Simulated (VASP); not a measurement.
# P: relaxation of cell and atoms with PBE

The system is P.

```
P
1.0
     3.99671    0.00000    0.00000
    -1.99835    3.46125    0.00000
     0.00000    0.00000    4.92022
P
4
Direct
  0.00000 0.00000 0.25000
  0.00000 0.00000 0.75000
  0.33333 0.66667 0.75000
  0.66667 0.33333 0.25000
```

This isn't the form of P at room conditions, which is orthorhombic.

```json
{
  "Program": "VASP 6.6.1",
  "Task": "relaxation of cell and atoms",
  "Functional": "PBE",
  "Potentials or basis": "VASP PAW PBE potentials, release 64 (P)",
  "Cutoff": "600 eV",
  "k mesh": "15 × 15 × 10",
  "Occupations": "gaussian, width 0.1 eV",
  "Spin": "no spin polarisation",
  "Dipole correction": "no",
  "Further INCAR settings": "ALGO = Normal; EDIFF = 1e-06; IBRION = 2; EDIFFG = -0.01; NSW = 100; ISIF = 3"
}
```

```
Relaxed volume                        : 16.93 Å³/atom
Relaxed cell                          : a = 3.989 Å, b = 3.989 Å, c = 4.914 Å, α = 90.00°, β = 90.00°, γ = 120.00°
Space group after relaxing (to 0.1 Å) : P6_3/mmc (No. 194)
Energy gained by relaxing             : 0.1 meV/atom
Ionic steps                           : 3
Pressure after relaxing               : 0.0 GPa
Band gap on the k mesh                : zero (bands 10 and 11 overlap by 1.32 eV)
```

Stress tensor (GPa, compression positive):
```
 0.03  0.00  0.00
 0.00  0.03  0.00
 0.00  0.00 -0.07
```

The path:
| step | energy change (eV) | largest force (eV/Å) | pressure (GPa) | volume (Å³) |
| --- | --- | --- | --- | --- |
| 1 | 0.0000 | 0.0000 | -0.37 | 68.06 |
| 2 | -0.0004 | 0.0000 | 0.05 | 67.68 |
| 3 | -0.0004 | 0.0000 | -0.01 | 67.73 |

Final structure:
```xyz
4
Lattice="3.9892 0.0000 0.0000 -1.9946 3.4548 0.0000 0.0000 0.0000 4.9144" Properties=species:S:1:pos:R:3 pbc="T T T"
P     0.0000    0.0000    1.2286
P     0.0000    0.0000    3.6858
P     0.0000    2.3032    3.6858
P     1.9946    1.1516    1.2286
```

Levels at points of the mesh, in eV from the Fermi level:
| k point | band 7 | band 8 | band 9 | band 10 | band 11 | band 12 | band 13 | band 14 |
| --- | --- | --- | --- | --- | --- | --- | --- | --- |
| (0.00, 0.00, 0.00) | -3.62 | -3.62 | -3.07 | 0.48 | 0.70 | 0.70 | 1.68 | 2.03 |
| (0.00, 0.00, 0.50) | -4.25 | -4.25 | -2.20 | -2.20 | 0.55 | 0.55 | 0.55 | 0.55 |

It took 5.9 min on 1 thread of Intel Xeon 8259CL, with other jobs on the host, peak memory 0.29 GiB.
